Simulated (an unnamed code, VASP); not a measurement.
## BiCl3O: VASP beside the unnamed code

File INCAR:

```
SYSTEM = BiCl3O
  PREC = Accurate
  ENCUT = 600
  EDIFF = 1E-6
  ISMEAR = 0
  SIGMA = 0.1
  LREAL = .False.
  LASPH = .True.
  NELM = 80
  ALGO = Normal
  ISIF = 3
  LWAVE = .False.
  LCHARG = .False.
  GGA = PE
  IBRION = 2
  NSW = 90
  EDIFFG = -0.04
```

The input KPOINTS:

```
Automatic mesh
0
Gamma
  4 4 4
  0 0 0
```

Contents of POSCAR:

```
BiCl3O
1.0
    4.8387437900      0.0000000000      0.0000000000
    0.0000000000      4.8387437900      0.0000000000
    0.0000000000      0.0000000000      4.8387437900
Bi Cl O
1 3 1
Direct
    0.5000000000      0.5000000000      0.5000000000
    0.0000000000      0.5000000000      0.5000000000
    0.5000000000      0.0000000000      0.5000000000
    0.5000000000      0.5000000000      0.0000000000
    0.0000000000      0.0000000000      0.0000000000
```

Input for the unnamed code:

```yaml
crystal:
  lattice:
    - [4.83874379, 0.0, 0.0]
    - [0.0, 4.83874379, 0.0]
    - [0.0, 0.0, 4.83874379]
  atoms:
    - { symbol: Bi, position: [0.5, 0.5, 0.5] }
    - { symbol: Cl, position: [0.0, 0.5, 0.5] }
    - { symbol: Cl, position: [0.5, 0.0, 0.5] }
    - { symbol: Cl, position: [0.5, 0.5, 0.0] }
    - { symbol: O, position: [0.0, 0.0, 0.0] }
basis:
  ecutwfc: 420
kpoints:
  mp_grid: { grid: [4, 4, 4] }
hamiltonian:
  xc: pbe
scf:
  occupations: { method: gaussian, width: 0.1 }
  lower_state_search: "off"
output:
  forces: true
  stress: true
  eigenvalues: true
relax:
  adjacent_minimum: "off"
  f_tol: 0.04
  max_steps: 70
  cell: { stress_tol: 0.4 }
```

Change from the starting cell: species swapped into the CeBPd3 type (Pm-3m, No. 221).

Alike in both runs: task relaxation of cell and atoms; functional PBE; k mesh 4 × 4 × 4; occupations gaussian, width 0.1 eV; no spin polarisation.

|  | VASP | unnamed code |
| --- | --- | --- |
| version | VASP 6.6.1 | unnamed code |
| potentials or method | VASP PAW PBE potentials, release 64 (Bi_d, Cl, O) | scalar-relativistic, plane waves, PAW |
| plane-wave cutoff (eV) | 600 | 420 |
| valence electrons in the cell | 42 | 42 |

VASP gave:

* gap on the k mesh at the Fermi level, each at its own relaxed structure (eV): none
* relaxed volume (Å³/atom): 31.40
* relaxed length of the cell vector where the two differ most in proportion (Å): 5.395

Q: Estimate the unnamed code's values.

A: gap on the k mesh at the Fermi level, each at its own relaxed structure (eV): none; relaxed volume (Å³/atom): 31.22; relaxed length of the cell vector where the two differ most in proportion (Å): 5.385.

A gap of «none» marks a metal or a gap that the smearing closes.

Spin-orbit coupling is off throughout. Noted on VASP's run: the volume moved by over 15 %.

Cost of the runs:

- unnamed code: 11 s of wall time on 1 thread of an Intel Xeon 6975P-C (Granite Rapids), started by `dft run input.yaml --threads 1 --pin off --max-ram 2048MiB --backend cpu --events-out ev --progress --plain --runs-dir out`.

Each time is that of a single run on a shared host, so it is rough. The unnamed code's time covers its whole relaxation, of 7 steps. The unnamed code was a development build. These times show the scale of the cost.
